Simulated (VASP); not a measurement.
Runs of VASP 6.6.1 on RaCl2. The structure is that of space group Fm-3m (No. 225), or close to it. The cells are those of the table. 

```tsv
cell	k mesh	gap on the mesh (eV)	pressure (GPa)
a = 5.247 Å, angles 60.0°, 3 atoms	6 × 6 × 6	5.17	-0.1
a = 5.496 Å, angles 60.0°, 3 atoms	4 × 4 × 4	(b)	-3.2
a = 5.590 Å, angles 60.0°, 3 atoms	4 × 4 × 4	(a)	-3.9
a = 5.785 Å, angles 60.0°, 3 atoms	4 × 4 × 4	(c)	-4.6
a = 5.885 Å, angles 60.0°, 3 atoms	4 × 4 × 4	4.06	(d)
a = 5.311 Å, angles 60.0°, 3 atoms	4 × 4 × 4	5.04	-1.1
a = 5.242 Å, angles 60.0°, 3 atoms	6 × 6 × 6	5.18	0.0
a = 5.240 Å, angles 60.0°, 3 atoms	6 × 6 × 6	5.18	0.0
```

Alike in all rows: task single point; level PBEsol; potentials or basis VASP PAW PBE potentials, release 64 (Ra_sv, Cl); no spin polarisation; cutoff (eV) 500; smearing gaussian 0.05 eV.

Q: Estimate the missing entries.

A: (a) 4.53; (b) 4.69; (c) 4.21; (d) -4.8.

Caveats: the PAW data sets were made with another functional, which shifts forces and pressure a little; spin-orbit coupling is left out, which moves the levels of the heavy elements; the cell stands under tension (at least some runs).

A k mesh can miss the band edges, and the runs leave out spin-orbit coupling on Ra.

Cost: 8 timed runs behind this (PBEsol single point; inputs of 3 atoms) took 47 to 87 s of wall time each (median 74 s), on one MPI rank of Intel Xeon 8259CL. Launch command: `mpirun -np 1 vasp_std > vasp.out`. The hosts were shared with other jobs, which can slow a run.
